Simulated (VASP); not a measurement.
# CoSi2: single point with PBE

Crystal: CoSi2.

```xyz
3
Lattice="0.0000 2.5684 2.5684 2.5684 0.0000 2.5684 2.5684 2.5684 0.0000" Properties=species:S:1:pos:R:3 pbc="T T T"
Co    0.0000    0.0000    0.0000
Si    1.2842    1.2842    1.2842
Si    3.8526    3.8526    3.8526
```

```yaml
Program: VASP 6.6.1
Task: single point
Functional: PBE
Potentials_or_basis: VASP PAW PBE potentials, release 64 (Co, Si)
Cutoff: 520 eV
k_mesh: 14 × 14 × 14
Occupations: gaussian, width 0.15 eV
Spin: no spin polarisation
Dipole_correction: no
Further_INCAR_settings: ALGO = Normal; EDIFF = 1e-07; NBANDS = 16
```

```json
{
  "Pressure": "30.2 GPa",
  "Band gap on the k mesh": "zero (an odd number of electrons rules out a gap without spin polarisation)"
}
```

Levels at points of the mesh, in eV from the Fermi level:
| k point | band 6 | band 7 | band 8 | band 9 | band 10 | band 11 | band 12 | band 13 |
| --- | --- | --- | --- | --- | --- | --- | --- | --- |
| (0.00, 0.00, 0.00) | -2.37 | 2.08 | 3.46 | 3.46 | 3.46 | 3.93 | 3.93 | 3.93 |
| (0.50, 0.00, 0.00) | -2.01 | -2.01 | -0.54 | -0.54 | 3.10 | 3.80 | 3.80 | 5.50 |
| (0.50, 0.50, 0.00) | -2.34 | -2.34 | -2.30 | -1.65 | 2.12 | 2.98 | 8.67 | 10.91 |

Run time: 26 s on 1 thread of Intel(R) Xeon(R) 6975P-C (Granite Rapids), with other jobs on the host, peak memory 0.19 GiB.

Caveat: the cell stands under pressure; the run has no spin polarisation. Spin polarisation is off, so any magnetic state and its effect on volume and gap are missing.
